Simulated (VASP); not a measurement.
Runs of VASP 6.6.1 on BAs (zincblende type). The structure is that of space group F-43m (No. 216), or close to it. The cells are those of the table. 

```tsv
cell	gap on the mesh (eV)	pressure (GPa)
a = 2.884 Å, angles 60.0°, 2 atoms	(b)	163.5
a = 2.999 Å, angles 60.0°, 2 atoms	0.79	96.3
a = 3.278 Å, angles 60.0°, 2 atoms	(c)	11.5
a = 3.346 Å, angles 60.0°, 2 atoms	1.10	(a)
```

Alike in all rows: task single point; level LDA; potentials or basis VASP PAW LDA potentials, release 64 (B, As); no spin polarisation; k mesh 15 × 15 × 15; cutoff (eV) 500; smearing fermi-dirac 0.05 eV.

Question: Fill in the values left out.

Answer: (a) 0.9; (b) 0.69; (c) 1.04.

Caveats: an odd mesh through Γ misses points on the zone boundary, where band edges can lie; the cell stands under pressure (at least some runs); semilocal functionals underestimate gaps, and a narrow one can read as zero (at least some runs).

A k mesh can miss the band edges, and the runs leave out spin-orbit coupling on As.

Time and hardware: 4 timed runs behind this (LDA single point; inputs of 2 atoms) needed 9.7 to 13 s of wall time each, on one MPI rank of Intel Xeon (Emerald Rapids) or Intel Xeon 8481C. Launch command: `mpirun -np 1 vasp_std > vasp.out`. The hosts were shared, so the times are rough.
